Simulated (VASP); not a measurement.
Wanted: the native input for a VASP 6.6.1 run.

```yaml
Task: single point
Functional: r2SCAN
Potentials_or_basis: VASP PAW PBE potentials, release 64 (V_sv)
Cutoff: 550 eV
k_mesh: 11 × 11 × 11
Occupations: fermi-dirac, width 0.2 eV
Spin: collinear spin, ferromagnetic start
Starting_moments: "[1.5] μB"
Dipole_correction: no
Further_INCAR_settings: ALGO = Normal; EDIFF = 1e-06; NBANDS = 16
```

Crystal: V.

```
V
1.0
    -1.50082    1.50082    1.50082
     1.50082   -1.50082    1.50082
     1.50082    1.50082   -1.50082
V
1
Direct
  0.00000 0.00000 0.00000
```

The input as run:

POSCAR

```
V
1.0
   -1.5008172055      1.5008172055      1.5008172055
    1.5008172055     -1.5008172055      1.5008172055
    1.5008172055      1.5008172055     -1.5008172055
V
1
Direct
    0.0000000000      0.0000000000      0.0000000000
```

INCAR.step1

```
SYSTEM = V
PREC = Accurate ; ENCUT = 550
ISMEAR = -1 ; SIGMA = 0.2
LREAL = .FALSE. ; LASPH = .TRUE.
NELM = 200 ; ISPIN = 2
MAGMOM = 1.5 ; LMAXMIX = 4
NBANDS = 16 ; GGA = PE
ALGO = Normal ; EDIFF = 1E-5
LWAVE = .TRUE. ; LCHARG = .FALSE.
GGA_COMPAT = .FALSE.
```

INCAR.step2

```
SYSTEM = V
PREC = Accurate ; ENCUT = 550
EDIFF = 1E-6 ; ISMEAR = -1
SIGMA = 0.2 ; LREAL = .FALSE.
LASPH = .TRUE. ; NELM = 200
ALGO = Normal ; ISIF = 2
LWAVE = .FALSE. ; LCHARG = .FALSE.
ISPIN = 2 ; MAGMOM = 1.5
LORBIT = 11 ; LMAXMIX = 4
METAGGA = R2SCAN ; LMIXTAU = .TRUE.
NBANDS = 16 ; ISTART = 1
GGA_COMPAT = .FALSE.
```

KPOINTS

```
Automatic mesh
0
G
  11 11 11
  0 0 0
```

Potentials or basis: VASP PAW PBE potentials, release 64 (V_sv).

Run with:

```sh
$ cat potpaw_PBE.64/V_sv/POTCAR > POTCAR
$ cp INCAR.step1 INCAR
$ mpirun -np 1 vasp_std > vasp.out
$ cp INCAR.step2 INCAR
$ mpirun -np 1 vasp_std > vasp.out
```

Results of the run:

```
Pressure                                              : -1.7 GPa
Net moment                                            : 0.00 μB per cell
Valence electrons inside the program's atomic spheres : V 11.62
```

Caveat: the moments typed at the start vanished in this run; the PAW data sets were made with another functional, which shifts forces and pressure a little.

Run time: 81 s on 1 thread of Intel Xeon 8481C (shared host), peak memory 0.15 GiB.
